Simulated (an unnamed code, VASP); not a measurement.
**Ga2P in VASP and in the unnamed code**

```
Ga P
1.0
     4.76966    0.00000    0.00000
    -2.38483    4.13065    0.00000
     0.00000    0.00000    2.76291
Ga P
2 1
Direct
  0.66667 0.33333 0.50000
  0.33333 0.66667 0.50000
  0.00000 0.00000 0.00000
```

Change from the starting cell: species swapped into the EuGa2 type (P6/mmm, No. 191).

Alike in both runs: task relaxation of cell and atoms; functional PBE; k mesh 12 × 12 × 16; occupations gaussian, width 0.1 eV; no spin polarisation.

|  | VASP | unnamed code |
| --- | --- | --- |
| version | VASP 6.6.1 | unnamed code |
| potentials or method | VASP PAW PBE potentials, release 64 (Ga_d, P) | scalar-relativistic, plane waves, PAW |
| plane-wave cutoff (eV) | 600 | 420 |
| valence electrons in the cell | 31 | 31 |

|  | VASP | unnamed code | unnamed code less VASP |
| --- | --- | --- | --- |
| gap on the k mesh at the Fermi level, each at its own relaxed structure (eV) | none | none | - |
| relaxed volume (Å³/atom) | 18.05 | 18.04 | -0.009 |
| relaxed length of the cell vector where the two differ most in proportion (Å) | 4.818 | 4.817 | -0.0009 |

A gap of «none» marks a metal or a gap that the smearing closes.

Run times:

|  | VASP | unnamed code |
| --- | --- | --- |
| wall time | not given | 81 s |
| run on | 1 core | 1 thread |
| processor | Intel Xeon Platinum 8259CL (Skylake/Cascade Lake) | Arm Neoverse V2 |
| launch command | `mpirun -np 1 vasp_std > vasp.out` | `dft run input.yaml --threads 1 --pin off --max-ram 2560MiB --backend cpu --events-out ev --progress --plain --runs-dir out` |

Each time is that of a single run on a shared host, so it is rough. The unnamed code's time covers its whole relaxation, of 7 steps. The unnamed code was a development build.
